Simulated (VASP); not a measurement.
Runs of VASP 6.6.1 on SbI. The structure is that of space group Pm-3m (No. 221), or close to it. The cells are those of the table. 

| task | cell | k mesh | smearing | gap on the mesh (eV) | pressure (GPa) |
| --- | --- | --- | --- | --- | --- |
| single point | a = 3.957 Å, 2 atoms | 14 × 14 × 14 | tetrahedron | none | (a) |
| relaxation of cell and atoms | relaxed from a = 4.288 Å, 2 atoms | 4 × 4 × 4 | gaussian 0.1 eV | none | 0.1 |
| single point | a = 3.941 Å, 2 atoms | 4 × 4 × 4 | gaussian 0.1 eV | none | -0.2 |
| single point | a = 4.288 Å, 2 atoms | 4 × 4 × 4 | gaussian 0.1 eV | none | -5.0 |

Alike in all rows: level PBE; potentials or basis VASP PAW PBE potentials, release 64 (Sb, I); no spin polarisation; cutoff (eV) 500.

Problem. Fill in the values left out.

Solution. (a) -0.1.

Caveats: some runs use coarse meshes; spin-orbit coupling is left out, which moves the levels of the heavy elements; tetrahedron occupations give inexact forces and stress in metals (at least some runs).

A k mesh can miss the band edges, and the runs leave out spin-orbit coupling on I, Sb.

A gap of «none» marks levels without a gap at the run's occupations.

Wall-clock times with 2 atoms in the input: PBE single point (3 runs), 10 to 66 s each; PBE cell relaxation, 27 s. They ran on one MPI rank of Intel Xeon (Emerald Rapids) or Intel Xeon 8481C. Launch command: `mpirun -np 1 vasp_std > vasp.out`. Each time covers all that its run computed. The hosts were shared with other jobs.
